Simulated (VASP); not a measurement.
Input of a VASP 6.6.1 run:

The input INCAR:

```
  PREC = Accurate
  ENCUT = 600
  EDIFF = 1E-6
  ISMEAR = 0
  SIGMA = 0.1
  LREAL = False
  LASPH = True
  NELM = 60
  ALGO = Normal
  ISIF = 3
  LWAVE = False
  LCHARG = False
  GGA = PE
  IBRION = 2
  NSW = 90
  EDIFFG = -0.04
```

Contents of KPOINTS:

```
regular mesh
0
Gamma
  6 6 6
```

The input POSCAR:

```
CaRe2
1.0
    0.0000000000      3.0317037914      3.0317037914
    3.0317037914      0.0000000000      3.0317037914
    3.0317037914      3.0317037914      0.0000000000
Ca Re
1 2
Direct
    0.0000000000      0.0000000000      0.0000000000
    0.2500000000      0.2500000000      0.2500000000
    0.7500000000      0.7500000000      0.7500000000
```

Potentials or basis: VASP PAW PBE potentials, release 64 (Ca_sv, Re).

The run is started by

```sh
$ cat potpaw_PBE.64/Ca_sv/POTCAR potpaw_PBE.64/Re/POTCAR > POTCAR
$ mpirun -np 1 vasp_std > vasp.out
```

(1) Predict the relaxed cell.

(2) What does it give for the band gap on the k mesh?

(3) Predict the relaxed volume.

Results:

(1) a = 4.415 Å, b = 4.415 Å, c = 4.415 Å, α = 60.00°, β = 60.00°, γ = 60.00°.

(2) zero (bands 12 and 13 overlap by 1.54 eV).

(3) 20.28 Å³/atom.

Caveat: the highest band is partly filled, so the run has too few bands; spin-orbit coupling is left out, which moves the levels of the heavy elements.

Cost: the PBE cell relaxation behind this (3 atoms in its input) needed 33 s (wall time) on one MPI rank of Intel Xeon 6975P-C (Granite Rapids). The host was shared with other jobs, which can slow a run.
